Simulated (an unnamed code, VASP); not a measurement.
## AlP: VASP beside the unnamed code

```
P Al
1.0
     0.00000    2.66986    2.66986
     2.66986    0.00000    2.66986
     2.66986    2.66986    0.00000
P Al
1 1
Direct
  0.75000 0.75000 0.75000
  0.00000 0.00000 0.00000
```

Alike in both runs: task single point; functional r2SCAN; k mesh 8 × 8 × 8; occupations fermi-dirac, width 0.05 eV; no spin polarisation.

|  | VASP | unnamed code |
| --- | --- | --- |
| version | VASP 6.6.1 | unnamed code |
| potentials or method | VASP PAW PBE potentials, release 64 (P, Al) | unnamed-code PAW |
| plane-wave cutoff (eV) | 550 | 500 |
| valence electrons in the cell | 8 | 8 |

```csv
,VASP,unnamed code,unnamed code less VASP
gap on the k mesh at the Fermi level (eV),1.78,1.78,-0.001
least direct gap on the mesh (eV),4.10,4.11,+0.006
pressure (GPa),7.8,8.2,+0.37
```

VASP's potentials were made for PBE, not for r2SCAN.

Run times:

- unnamed code: 2.1 s of wall time on 2 threads of an AMD EPYC 7R43 (Zen 3), started by `dft run input.yaml --threads 2 --pin off --max-ram 5632MiB --backend cpu --events-out ev --progress --plain --runs-dir out`.

Each run was timed once on a shared host, so it is rough. A time includes anything else that the run computed. The unnamed code was a development build. These times show the scale of the cost.
